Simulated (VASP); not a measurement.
# InGa2As3 (I-4m2) in VASP: single point with r2SCAN

Aim: the single point of InGa2As3 with r2SCAN.

Program: VASP 6.6.1. These are calculated values, not measurements. Logs are shortened: lines on timing, memory, paths and dates and some standing lists are left out, and cuts for length are marked.

## (1) The cell of the first run

Symmetry: I-4m2, No. 119, tetragonal system. Conventional cell: a = 4.102 Å, b = 4.102 Å, c = 17.533 Å, α = 90.00°, β = 90.00°, γ = 90.00°. Within 3.3 Å of Ga (site symmetry 2mm) lie 4 As at 2.47 to 2.48 Å. As (site symmetry -4m2) has 4 Ga at 2.48 Å within 3.3 Å. Within 3.3 Å of As (site symmetry 2mm) lie 2 Ga at 2.47 Å and 2 In at 2.61 Å. Within 3.4 Å of In (site symmetry -4m2) lie 4 As at 2.61 Å.

## (2) Single point, r2SCAN

File POSCAR:

```
InGa2As3
1.0
   -2.0510204029      2.0510204029      8.7667350288
    2.0510204029     -2.0510204029      8.7667350288
    2.0510204029      2.0510204029     -8.7667350288
Ga As In
2 3 1
Direct
    0.8292655466      0.8292655466      0.0000000000
    0.1707344534      0.1707344534      0.0000000000
    0.2500000000      0.7500000000      0.5000000000
    0.5922460120      0.0922460120      0.5000000000
    0.9077539880      0.4077539880      0.5000000000
    0.5000000000      0.5000000000      0.0000000000
```

File INCAR.step1:

```
SYSTEM = InGa2As3
PREC = Accurate ; ENCUT = 630
ISMEAR = -1 ; SIGMA = 0.02
LREAL = .FALSE. ; LASPH = .TRUE.
NELM = 120 ; NBANDS = 36
GGA = PE ; ALGO = Normal
EDIFF = 1E-5 ; LWAVE = .TRUE.
LCHARG = .FALSE. ; GGA_COMPAT = .FALSE.
KPAR = 8
```

File INCAR.step2:

```
SYSTEM = InGa2As3
PREC = Accurate ; ENCUT = 630
EDIFF = 1E-6 ; ISMEAR = -1
SIGMA = 0.02 ; LREAL = .FALSE.
LASPH = .TRUE. ; NELM = 120
ALGO = Normal ; ISIF = 2
LWAVE = .FALSE. ; LCHARG = .FALSE.
METAGGA = R2SCAN ; LMIXTAU = .TRUE.
NBANDS = 36 ; ISTART = 1
GGA_COMPAT = .FALSE. ; KPAR = 8
```

File KPOINTS:

```
Automatic mesh
0
G
  8 8 8
  0 0 0
```

Potentials or basis: VASP PAW PBE potentials, release 64 (Ga_d, As, In_d).

On the command line:

```sh
$ cat potpaw_PBE.64/Ga_d/POTCAR potpaw_PBE.64/As/POTCAR potpaw_PBE.64/In_d/POTCAR > POTCAR
$ cp INCAR.step1 INCAR
$ mpirun -np 8 vasp_std > vasp.out
$ cp INCAR.step2 INCAR
$ mpirun -np 8 vasp_std > vasp.out
```

OUTCAR:

```text
SYSTEM = InGa2As3
   PREC = Accurate
   ENCUT = 630
   EDIFF = 1E-6
   ISMEAR = -1
   LREAL = .FALSE.
   LASPH = .TRUE.
   NELM = 120
   ISIF = 2
   METAGGA = R2SCAN
   ISTART = 1

 ion  position               nearest neighbor table
   1  0.829  0.829  0.000-   5 2.47   5 2.47   3 2.48   3 2.48
   2  0.171  0.171  0.000-   4 2.47   4 2.47   3 2.48   3 2.48
   3  0.250  0.750  0.500-   1 2.48   2 2.48   1 2.48   2 2.48
   4  0.592  0.092  0.500-   2 2.47   2 2.47   6 2.61   6 2.61
   5  0.908  0.408  0.500-   1 2.47   1 2.47   6 2.61   6 2.61
   6  0.500  0.500  0.000-   4 2.61   5 2.61   4 2.61   5 2.61

  LATTYP: Found a body centered tetragonal cell.
 ALAT       =     4.1020408058
 C/A-ratio  =     4.2743285325

  Lattice vectors:

 A1 = (  -2.0510204029,   2.0510204029,   8.7667350288)
 A2 = (   2.0510204029,  -2.0510204029,   8.7667350288)
 A3 = (   2.0510204029,   2.0510204029,  -8.7667350288)

Analysis of symmetry for initial positions (statically):
=====================================================================
 Subroutine PRICEL returns:
 Original cell was already a primitive cell.

 Routine SETGRP: Setting up the symmetry group for a
 body centered tetragonal supercell.

 Subroutine GETGRP returns: Found  8 space group operations
 (whereof  8 operations were pure point group operations)
 out of a pool of 16 trial point group operations.

The static configuration has the point symmetry D_2d.

Analysis of symmetry for dynamics (positions and initial velocities):
=====================================================================
 Subroutine PRICEL returns:
 Original cell was already a primitive cell.

 Routine SETGRP: Setting up the symmetry group for a
 body centered tetragonal supercell.

 Subroutine GETGRP returns: Found  8 space group operations
 (whereof  8 operations were pure point group operations)
 out of a pool of 16 trial point group operations.

The dynamic configuration has the point symmetry D_2d.

 Subroutine INISYM returns: Found  8 space group operations
 (whereof  8 operations are pure point group operations),
 and found     1 'primitive' translations

----------------------------------------------------------------------------------------

                                     Primitive cell

  volume of cell :     147.5156

  direct lattice vectors                    reciprocal lattice vectors
    -2.051020403  2.051020403  8.766735029     0.000000000  0.243781095  0.057033776
     2.051020403 -2.051020403  8.766735029     0.243781095  0.000000000  0.057033776
     2.051020403  2.051020403 -8.766735029     0.243781095  0.243781095  0.000000000

  length of vectors
     9.234122181  9.234122181  9.234122181     0.250363883  0.250363883  0.344758531

  position of ions in fractional coordinates (direct lattice)
     0.829265547  0.829265547  0.000000000
     0.170734453  0.170734453  0.000000000
     0.250000000  0.750000000  0.500000000
     0.592246012  0.092246012  0.500000000
     0.907753988  0.407753988  0.500000000
     0.500000000  0.500000000  0.000000000

  ion indices of the primitive-cell ions
   primitive index   ion index
                 1           1
                 2           2
                 3           3
                 4           4
                 5           5
                 6           6

----------------------------------------------------------------------------------------

 KPOINTS: Automatic mesh

Automatic generation of k-mesh.
 Grid dimensions read from file:
 generate k-points for:    8    8    8

 Generating k-lattice:

  Cartesian coordinates                     Fractional coordinates (reciprocal lattice)
     0.000000000  0.030472637  0.007129222     0.125000000  0.000000000  0.000000000
     0.030472637  0.000000000  0.007129222     0.000000000  0.125000000  0.000000000
     0.030472637  0.030472637  0.000000000     0.000000000  0.000000000  0.125000000

  Length of vectors
     0.031295485  0.031295485  0.043094816

  Shift w.r.t. Gamma in fractional coordinates (k-lattice)
     0.000000000  0.000000000  0.000000000

 Subroutine IBZKPT returns following result:
 ===========================================

 Found     59 irreducible k-points:

 Following reciprocal coordinates:
            Coordinates               Weight
  0.000000  0.000000  0.000000      1.000000
  0.125000  0.000000  0.000000      8.000000
  0.250000  0.000000  0.000000      8.000000
  0.375000  0.000000  0.000000      8.000000
  0.500000  0.000000  0.000000      4.000000
  0.125000  0.125000  0.000000      8.000000
[... 16 lines left out ...]
  0.250000  0.125000  0.125000     16.000000
  0.375000  0.125000  0.125000      8.000000
 [... further k-points ...]
   k-points           NKPTS =     59   k-points in BZ     NKDIM =     59   number of bands    NBANDS=     36
   number of dos      NEDOS =    301   number of ions     NIONS =      6
   total plane-waves  NPLWV = 512000
   dimension x,y,z NGX =    80 NGY =   80 NGZ =   80
   dimension x,y,z NGXF=   160 NGYF=  160 NGZF=  160
   ions per type =               2   3   1
   NGX,Y,Z   is equivalent  to a cutoff of  14.40, 14.40, 14.40 a.u.
   NGXF,Y,Z  is equivalent  to a cutoff of  28.81, 28.81, 28.81 a.u.
 SYSTEM =  InGa2As3
   PREC   = accura    normal or accurate (medium, high low for compatibility)
   ISTART =      1    job   : 0-new  1-cont  2-samecut
   ICHARG =      0    charge: 1-file 2-atom 10-const
   ISPIN  =      1    spin polarized calculation?
   LNONCOLLINEAR =      F non collinear calculations
   LSORBIT =      F    spin-orbit coupling
   LASPH  =      T    aspherical Exc in radial PAW
   ENCUT  =  630.0 eV  46.30 Ry    6.80 a.u.  18.90 18.90 18.90*2*pi/ulx,y,z
   NELM   =    120;   NELMIN=  2; NELMDL=  0     # of ELM steps
   EDIFF  = 0.1E-05   stopping-criterion for ELM
   LREAL  =      F    real-space projection
   EDIFFG = 0.1E-04   stopping-criterion for IOM
   NSW    =      0    number of steps for IOM
   IBRION =     -1    ionic relax: 0-MD 1-quasi-New 2-CG
   NFREE  =      0    steps in history (QN), initial steepest desc. (CG)
   ISIF   =      2    stress and relaxation
   ISYM   =      2    0-nonsym 1-usesym 2-fastsym
   POTIM  = 0.5000    time-step for ionic-motion
   TEBEG  =    0.0;   TEEND  =   0.0 temperature during run
   PSTRESS=    0.0 pullay stress
   NELECT =      54.0000    total number of electrons
   NUPDOWN=      -1.0000    fix difference up-down
   EMIN   =  10.00;   EMAX   =-10.00  energy-range for DOS
   EFERMI =   0.00;   METHOD = LEGACY
   ISMEAR =    -1;   SIGMA  =   0.02  broadening in eV -4-tet -1-fermi 0-gaus
   EFERMI_NEDOS =   21; number of points for ismear=-14 and -15
   IALGO  =     38    algorithm
   IMIX   =      4    mixing-type and parameters
     AMIX     =   0.40;   BMIX     =  1.00
     AMIX_MAG =   1.60;   BMIX_MAG =  1.00
  volume/ion in A,a.u.               =      24.59       165.91
  Fermi-wavevector in a.u.,A,eV,Ry     =   1.171099  2.213056 18.660009  1.371472
  Thomas-Fermi vector in A             =   2.307547
   LORBIT       =      0    0 simple, 1 ext, 2 COOP (PROOUT), +10 PAW based schemes
   METAGGA = R2SCAN    functional components
   LHFCALC =     F    Hartree Fock is set to
   AEXX    =    0.0000 exact exchange contribution
   IVDW    =     0    specifies the selected vdW correction
   LEPSILON=     F    determine dielectric tensor
   LRPA    =     F    only Hartree local field effects (RPA)
 non-spin polarized calculation
  energy-cutoff  :      630.00
  volume of cell :      147.52
 maximum number of plane-waves:      5324
 NGX is ok and might be reduce to    80
   NGX = 37   NGY = 37   NGZ = 37

 number of electron      54.0000003 magnetization

 Free energy of the ion-electron system (eV)
  ---------------------------------------------------
  ext. energy  EPLUGINS =         0.00000000
  ---------------------------------------------------
  free energy    TOTEN  =       -92.05264940 eV

  energy without entropy =      -92.05264937  energy(sigma->0) =      -92.05264939

 E-fermi :   4.0818     XC(G=0):  -9.9767

 val. band max:        3.8405516610   @ k =   0.0000   0.0000   0.0000
 cond. band min:       4.3066545867   @ k =   0.0000   0.0000   0.0000
 fundamental gap:      0.4661029257
 Fermi energy:         4.0817838264

 k-point     1 :       0.0000    0.0000    0.0000
  band No.  band energies     occupation
      1     -11.5276      2.00000
      2     -11.4776      2.00000
      3     -11.4364      2.00000
      4     -11.4364      2.00000
      5     -11.4107      2.00000
      6     -11.4107      2.00000
[... 28 lines left out ...]
     35       7.9750      0.00000
     36      11.5807      0.00000

 k-point     2 :       0.1250    0.0000    0.0000
  band No.  band energies     occupation
      1     -11.5256      2.00000
      2     -11.4768      2.00000
      3     -11.4427      2.00000
      4     -11.4353      2.00000
      5     -11.4134      2.00000
      6     -11.4118      2.00000
[... 28 lines left out ...]
     35       8.4671      0.00000
     36      10.4698      0.00000

 k-point     3 :       0.2500    0.0000    0.0000
  band No.  band energies     occupation
      1     -11.5214      2.00000
      2     -11.4783      2.00000
      3     -11.4561      2.00000
      4     -11.4323      2.00000
      5     -11.4171      2.00000
      6     -11.4147      2.00000
[... 28 lines left out ...]
     35       9.3499      0.00000
     36       9.9995      0.00000
[... 742 lines left out ...]
 k-point    23 :       0.2500    0.1250    0.1250
  band No.  band energies     occupation
      1     -11.5262      2.00000
      2     -11.4916      2.00000
      3     -11.4811      2.00000
      4     -11.4153      2.00000
      5     -11.4133      2.00000
      6     -11.4083      2.00000
[... 28 lines left out ...]
     35      10.2151      0.00000
     36      10.5485      0.00000

 k-point    24 :       0.3750    0.1250    0.1250
  band No.  band energies     occupation
      1     -11.5281      2.00000
      2     -11.4967      2.00000
      3     -11.4820      2.00000
      4     -11.4134      2.00000
      5     -11.4117      2.00000
      6     -11.4073      2.00000
[... 28 lines left out ...]
     35      10.1912      0.00000
     36      10.6932      0.00000

 [... further k-points ...]

------------------------ aborting loop because EDIFF is reached ----------------------------------------

  FORCE on cell =-STRESS in cart. coord.  units (eV):
  Direction    XX          YY          ZZ          XY          YZ          ZX
  --------------------------------------------------------------------------------------
  -------------------------------------------------------------------------------------
  Total        0.0316603      0.0316603      0.0227602      0.0000000     -0.0000000      0.0000000
  in kB        0.3438652      0.3438652      0.2472002      0.0000000     -0.0000000      0.0000000
  external PRESSURE =       0.3116436 kB  Pullay stress =       0.0000000 kB

 VOLUME and BASIS-vectors are now :
 -----------------------------------------------------------------------------
  energy-cutoff  :      630.00
  volume of cell :      147.52
      direct lattice vectors                 reciprocal lattice vectors
    -2.051020403  2.051020403  8.766735029     0.000000000  0.243781095  0.057033776
     2.051020403 -2.051020403  8.766735029     0.243781095  0.000000000  0.057033776
     2.051020403  2.051020403 -8.766735029     0.243781095  0.243781095  0.000000000

 POSITION                                       TOTAL-FORCE (eV/Angst)
 -----------------------------------------------------------------------------------
      0.00000      0.00000     14.53990         0.000000     -0.000000     -0.004259
      0.00000      0.00000      2.99357         0.000000     -0.000000      0.004259
      2.05102      0.00000      4.38337        -0.000000      0.000000     -0.000000
      0.00000      2.05102      1.61739         0.000000     -0.000000     -0.004901
      0.00000      2.05102      7.14934         0.000000     -0.000000      0.004901
      0.00000      0.00000      8.76674        -0.000000      0.000000     -0.000000
 -----------------------------------------------------------------------------------
    total drift:                               -0.000000      0.000000      0.000000

  FREE ENERGIE OF THE ION-ELECTRON SYSTEM (eV)
  ---------------------------------------------------
  free  energy   TOTEN  =       -92.0526493982 eV

  energy  without entropy=      -92.0526493719  energy(sigma->0) =      -92.05264939
```

It took 26 min on 8 MPI ranks of Intel Xeon Platinum 8488C (Sapphire Rapids), shared host; peak memory 1.4 GiB.

Results:

```yaml
Free_energy: -92.0526 eV
Pressure: 0.0 GPa
Largest_force: 0.005 eV/Å
Band_gap_on_the_k_mesh: 0.47 eV
```

Forces on the atoms (eV/Å):
```
Ga   0.000  0.000 -0.004
Ga   0.000  0.000  0.004
As   0.000  0.000  0.000
As   0.000  0.000 -0.005
As   0.000  0.000  0.005
In   0.000  0.000  0.000
```

Caveat: semilocal functionals underestimate gaps, and a narrow one can read as zero; the PAW data sets were made with another functional, which shifts forces and pressure a little; spin-orbit coupling is left out, which moves the levels of the heavy elements. A k mesh can miss the band edges.
